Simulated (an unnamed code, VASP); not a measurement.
ZrSe2 in VASP and in the unnamed code

```
Zr Se
1.0
     3.78811    0.00000    0.00000
    -1.89406    3.28060    0.00000
     0.00000    0.00000    6.18005
Zr Se
1 2
Direct
  0.00000 0.00000 0.00000
  0.33333 0.66667 0.25381
  0.66667 0.33333 0.74619
```

Alike in both runs: task single point; functional PBE0; k mesh 6 × 6 × 4; no spin polarisation.

```csv
,VASP,unnamed code
version,VASP 6.6.1,unnamed code
potentials or method,"VASP PAW PBE potentials, release 64 (Zr_sv, Se)","plane waves, PAW"
plane-wave cutoff (eV),400,420
occupations,"gaussian, width 0.01 eV",fixed
valence electrons in the cell,24,44
```

The unnamed code gave:

- gap on the k mesh at the Fermi level (eV): 1.60
- pressure (GPa): 0.3
- traceless stress, the component that is largest in VASP (GPa): 0.32
- rms of the force components (eV/Å): 0.062

Q: What did VASP give for the same quantities?

A: gap on the k mesh at the Fermi level (eV): 1.63; pressure (GPa): 0.1; traceless stress, the component that is largest in VASP (GPa): 0.32; rms of the force components (eV/Å): 0.069.

Atom by atom the forces differ by 0.007 eV/Å (rms over components). VASP's potentials hold 24 valence electrons a cell and the unnamed code's 44, so a difference there can come from the potentials and not from the codes. The unnamed code's warnings: stress exchange threshold loose, stress scf threshold loose.

Cost of the runs:

- unnamed code: 92 s of wall time on 4 threads of an Arm Neoverse V1, started by `dft run input.yaml --threads 4 --pin off --max-ram 7372MiB --backend cpu --events-out ev --progress --plain --runs-dir out`.

Each run was timed once on a shared host, so it is rough. A run may also have computed things that aren't shown. The unnamed code was a development build.
